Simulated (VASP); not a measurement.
# NiTeS in VASP: further runs

The runs below take NiTeS through single point, with PBE, r2SCAN.

Everything below comes from runs of VASP 6.6.1. Logs are shortened: lines on timing, memory, paths and dates and some standing lists are left out, and cuts for length are marked.

### Step 1. The cell of the first run

The cell holds a slab with vacuum, 3 atoms: a = 3.527 Å, b = 3.527 Å, c = 29.767 Å, α = 90.00°, β = 90.00°, γ = 120.00°.

### Step 2. Single point, PBE

The input, INCAR:

```
  PREC = Accurate
  ENCUT = 520
  EDIFF = 1E-6
  ISMEAR = -1
  SIGMA = 0.02
  LREAL = F
  LASPH = T
  NELM = 100
  ALGO = Normal
  ISIF = 2
  LWAVE = F
  LCHARG = F
  LDIPOL = T
  IDIPOL = 3
  DIPOL = 0.5 0.5 0.302
  GGA = PE
  NBANDS = 18
```

The input, KPOINTS:

```
Automatic mesh
0
Gamma
  12 12 1
```

The input, POSCAR:

```
NiTeS
1.0
    3.5267226781      0.0000000000      0.0000000000
   -1.7633613391      3.0542314314      0.0000000000
    0.0000000000      0.0000000000     29.7671978272
Ni S Te
1 1 1
Direct
    0.0000000000      0.0000000000      0.3065674634
    0.3333333333      0.6666666667      0.3433733830
    0.6666666667      0.3333333333      0.2570978395
```

Potentials or basis: VASP PAW PBE potentials, release 64 (Ni, S, Te).

Command:

```sh
$ cat potpaw_PBE.64/Ni/POTCAR potpaw_PBE.64/S/POTCAR potpaw_PBE.64/Te/POTCAR > POTCAR
$ mpirun -np 1 vasp_std > vasp.out
```

OUTCAR:

```text
PREC = Accurate
   ENCUT = 520
   EDIFF = 1E-6
   ISMEAR = -1
   LREAL = F
   LASPH = T
   NELM = 100
   ISIF = 2
   GGA = PE

 ion  position               nearest neighbor table
   1  0.000  0.000  0.307-   2 2.31   2 2.31   2 2.31   3 2.51   3 2.51   3 2.51
   2  0.333  0.667  0.343-   1 2.31   1 2.31   1 2.31
   3  0.667  0.333  0.257-   1 2.51   1 2.51   1 2.51

  LATTYP: Found a hexagonal cell.
 ALAT       =     3.5267226781
 C/A-ratio  =     8.4404702451

  Lattice vectors:

 A1 = (   3.5267226781,   0.0000000000,   0.0000000000)
 A2 = (  -1.7633613391,   3.0542314314,   0.0000000000)
 A3 = (   0.0000000000,   0.0000000000,  29.7671978272)

Analysis of symmetry for initial positions (statically):
=====================================================================
 Subroutine PRICEL returns:
 Original cell was already a primitive cell.

 Routine SETGRP: Setting up the symmetry group for a
 hexagonal supercell.

 Subroutine GETGRP returns: Found  6 space group operations
 (whereof  6 operations were pure point group operations)
 out of a pool of 24 trial point group operations.

The static configuration has the point symmetry C_3v.

Analysis of symmetry for dynamics (positions and initial velocities):
=====================================================================
 Subroutine PRICEL returns:
 Original cell was already a primitive cell.

 Routine SETGRP: Setting up the symmetry group for a
 hexagonal supercell.

 Subroutine GETGRP returns: Found  6 space group operations
 (whereof  6 operations were pure point group operations)
 out of a pool of 24 trial point group operations.

The dynamic configuration has the point symmetry C_3v.

 Subroutine INISYM returns: Found  6 space group operations
 (whereof  6 operations are pure point group operations),
 and found     1 'primitive' translations

----------------------------------------------------------------------------------------

                                     Primitive cell

  volume of cell :     320.6352

  direct lattice vectors                    reciprocal lattice vectors
     3.526722678  0.000000000  0.000000000     0.283549372  0.163707306  0.000000000
    -1.763361339  3.054231431  0.000000000     0.000000000  0.327414612  0.000000000
     0.000000000  0.000000000 29.767197827     0.000000000  0.000000000  0.033594025

  length of vectors
     3.526722678  3.526722678 29.767197827     0.327414612  0.327414612  0.033594025
[... 81 lines left out ...]
   IBRION =     -1    ionic relax: 0-MD 1-quasi-New 2-CG
   NFREE  =      0    steps in history (QN), initial steepest desc. (CG)
   ISIF   =      2    stress and relaxation
   ISYM   =      2    0-nonsym 1-usesym 2-fastsym
   POTIM  = 0.5000    time-step for ionic-motion
   TEBEG  =    0.0;   TEEND  =   0.0 temperature during run
   PSTRESS=    0.0 pullay stress
   NELECT =      22.0000    total number of electrons
   NUPDOWN=      -1.0000    fix difference up-down
   EMIN   =  10.00;   EMAX   =-10.00  energy-range for DOS
   EFERMI =   0.00;   METHOD = LEGACY
   ISMEAR =    -1;   SIGMA  =   0.02  broadening in eV -4-tet -1-fermi 0-gaus
   EFERMI_NEDOS =   21; number of points for ismear=-14 and -15
   IALGO  =     38    algorithm
   IMIX   =      4    mixing-type and parameters
     AMIX     =   0.40;   BMIX     =  1.00
     AMIX_MAG =   1.60;   BMIX_MAG =  1.00
  volume/ion in A,a.u.               =     106.88       721.25
  Fermi-wavevector in a.u.,A,eV,Ry     =   0.670212  1.266516  6.111515  0.449184
  Thomas-Fermi vector in A             =   1.745661
   LORBIT       =      0    0 simple, 1 ext, 2 COOP (PROOUT), +10 PAW based schemes
   GGA     = PE    functional components
   LHFCALC =     F    Hartree Fock is set to
   AEXX    =    0.0000 exact exchange contribution
   IVDW    =     0    specifies the selected vdW correction
   LEPSILON=     F    determine dielectric tensor
   LRPA    =     F    only Hartree local field effects (RPA)
 non-spin polarized calculation
  energy-cutoff  :      520.00
  volume of cell :      320.64
 maximum number of plane-waves:      8721
 NGX is ok and might be reduce to    28
   NGX = 13   NGY = 13   NGZ =111

 number of electron      22.0000000 magnetization

 dipolmoment           0.000000      0.000000      0.087515 electrons x Angstroem

 Free energy of the ion-electron system (eV)
  ---------------------------------------------------
  ext. energy  EPLUGINS =         0.00000000
  ---------------------------------------------------
  free energy    TOTEN  =       -13.10857911 eV

  energy without entropy =      -13.10452195  energy(sigma->0) =      -13.10655053

 E-fermi :  -2.8779     XC(G=0):  -2.3643

 val. band max:       -2.8811850138   @ k =   0.3333   0.2500   0.0000
 cond. band min:      -2.8456154651   @ k =   0.2500   0.2500   0.0000
 fundamental gap:      0.0355695488
 Fermi energy:        -2.8779088671

 k-point     1 :       0.0000    0.0000    0.0000
  band No.  band energies     occupation
      1     -16.9730      2.00000
      2     -14.9370      2.00000
      3      -7.8610      2.00000
      4      -6.7994      2.00000
      5      -6.7994      2.00000
      6      -5.2404      2.00000
[... 376 lines left out ...]
      5      -7.4704      2.00000
      6      -6.1082      2.00000
[... 10 lines left out ...]
     17       5.7798      0.00000
     18       6.2359      0.00000

------------------------ aborting loop because EDIFF is reached ----------------------------------------

 vacuum level on the upper side and lower side of the slab       (xc-potential included)         0.714        -0.730

  FORCE on cell =-STRESS in cart. coord.  units (eV):
  Direction    XX          YY          ZZ          XY          YZ          ZX
  --------------------------------------------------------------------------------------
  -------------------------------------------------------------------------------------
  Total        0.5818682      0.5818682      0.2775927     -0.0000000     -0.0000000      0.0000000
  in kB        2.9075285      2.9075285      1.3870989     -0.0000000     -0.0000000      0.0000000
  external PRESSURE =       2.4007186 kB  Pullay stress =       0.0000000 kB

 VOLUME and BASIS-vectors are now :
 -----------------------------------------------------------------------------
  energy-cutoff  :      520.00
  volume of cell :      320.64
      direct lattice vectors                 reciprocal lattice vectors
     3.526722678  0.000000000  0.000000000     0.283549372  0.163707306  0.000000000
    -1.763361339  3.054231431  0.000000000     0.000000000  0.327414612  0.000000000
     0.000000000  0.000000000 29.767197827     0.000000000  0.000000000  0.033594025

 POSITION                                       TOTAL-FORCE (eV/Angst)
 -----------------------------------------------------------------------------------
      0.00000      0.00000      9.12565         0.000000     -0.000000      0.258251
     -0.00000      2.03615     10.22126        -0.000000      0.000000     -0.037261
      1.76336      1.01808      7.65308        -0.000000      0.000000     -0.220989
 -----------------------------------------------------------------------------------
    total drift:                               -0.000000     -0.000000      0.001037

  FREE ENERGIE OF THE ION-ELECTRON SYSTEM (eV)
  ---------------------------------------------------
  free  energy   TOTEN  =       -13.1085791075 eV

  energy  without entropy=      -13.1045219539  energy(sigma->0) =      -13.10655053

 vacuum level on the upper side and lower side of the slab         2.973         1.503
```

OSZICAR:

```text
N       E                     dE             d eps       ncg     rms          rms(c)
DAV:   1     0.145840234498E+03    0.14584E+03   -0.71079E+03   684   0.873E+02
DAV:   2     0.284097961193E+01   -0.14300E+03   -0.13599E+03   922   0.196E+02
DAV:   3    -0.146533065495E+02   -0.17494E+02   -0.17126E+02   852   0.713E+01
[... 19 lines left out ...]
DAV:  23    -0.131085679583E+02   -0.83644E-05   -0.40076E-07   648   0.477E-03    0.428E-03
DAV:  24    -0.131085744481E+02   -0.64899E-05   -0.56465E-07   648   0.453E-03    0.377E-03
DAV:  25    -0.131085767013E+02   -0.22532E-05   -0.96113E-08   696   0.263E-03    0.163E-03
DAV:  26    -0.131085787847E+02   -0.20834E-05   -0.65890E-08   646   0.153E-03    0.108E-03
DAV:  27    -0.131085791075E+02   -0.32283E-06   -0.15365E-08   708   0.170E-03
   1 F= -.13108579E+02 E0= -.13106551E+02  d E =-.405715E-02
```

Wall time 3.3 min (1 thread of Oxide Virtual Turin-like, shared host); peak memory 0.47 GiB.

What came out:

```
Free energy            : -13.1086 eV
Largest force          : 0.258 eV/Å
Band gap on the k mesh : zero (bands 11 and 12 overlap by 0.39 eV)
```

Forces on the atoms (eV/Å):
```
Ni   0.000  0.000  0.258
S    0.000  0.000 -0.037
Te   0.000  0.000 -0.221
```

Levels at points of the mesh, in eV from the Fermi level:
```
           k point  band 9  band 10  band 11  band 12  band 13  band 14
(0.00, 0.00, 0.00)   -0.53     0.31     0.31     2.16     2.16     3.75
(0.50, 0.00, 0.00)   -1.93    -1.88    -1.53     0.97     1.53     3.87
```

Caveat: spin-orbit coupling is left out, which moves the levels of the heavy elements; the run has no spin polarisation. Spin polarisation is off, so any magnetic state and its effect on volume and gap are missing.

### Step 3. Single point, r2SCAN

POSCAR is that of step 2.

The input, INCAR.step1:

```
ALGO = Normal
DIPOL = 0.5 0.5 0.302
EDIFF = 1E-4
ENCUT = 520
GGA = PE
IDIPOL = 3
ISMEAR = -1
LASPH = True
LCHARG = False
LDIPOL = True
LREAL = False
LWAVE = True
NBANDS = 18
NELM = 60
PREC = Accurate
SIGMA = 0.02
```

The input, INCAR.step2:

```
ALGO = Normal
DIPOL = 0.5 0.5 0.302
EDIFF = 1E-6
ENCUT = 520
IDIPOL = 3
ISIF = 2
ISMEAR = -1
ISTART = 1
LASPH = True
LCHARG = False
LDIPOL = True
LMIXTAU = True
LREAL = False
LWAVE = False
METAGGA = R2SCAN
NBANDS = 18
NELM = 60
PREC = Accurate
SIGMA = 0.02
```

The input, KPOINTS:

```
k-points
0
Gamma
  12 12 1
```

Potentials or basis: VASP PAW PBE potentials, release 64 (Ni, S, Te).

Command:

```sh
$ cat potpaw_PBE.64/Ni/POTCAR potpaw_PBE.64/S/POTCAR potpaw_PBE.64/Te/POTCAR > POTCAR
$ cp INCAR.step1 INCAR
$ mpirun -np 1 vasp_std > vasp.out
$ cp INCAR.step2 INCAR
$ mpirun -np 1 vasp_std > vasp.out
```

Wall time 15 min (1 thread of Oxide Virtual Turin-like, shared host); peak memory 0.51 GiB.

The run converged. Its results:

```yaml
Free_energy: -45.8377 eV
Largest_force: 0.039 eV/Å
Band_gap_on_the_k_mesh: zero (bands 11 and 12 overlap by 0.31 eV)
```

Forces on the atoms (eV/Å):
```
Ni   0.000  0.000  0.030
S    0.000  0.000 -0.039
Te   0.000  0.000  0.008
```

Levels at points of the mesh, in eV from the Fermi level:
```tsv
k point	band 7	band 8	band 9	band 10	band 11	band 12	band 13	band 14	band 15	band 16
(0.00, 0.00, 0.00)	-2.66	-2.26	-0.62	0.24	0.24	2.19	2.19	4.19	4.81	5.48
(0.50, 0.00, 0.00)	-2.67	-2.58	-2.28	-2.11	-1.70	0.99	1.55	4.15	6.09	6.89
```

Caveat: the PAW data sets were made with another functional, which shifts forces and pressure a little; spin-orbit coupling is left out, which moves the levels of the heavy elements; the run has no spin polarisation. Spin polarisation is off, so any magnetic state and its effect on volume and gap are missing.

The gap in the log of VASP goes by the Fermi energy; the results here count the filled bands.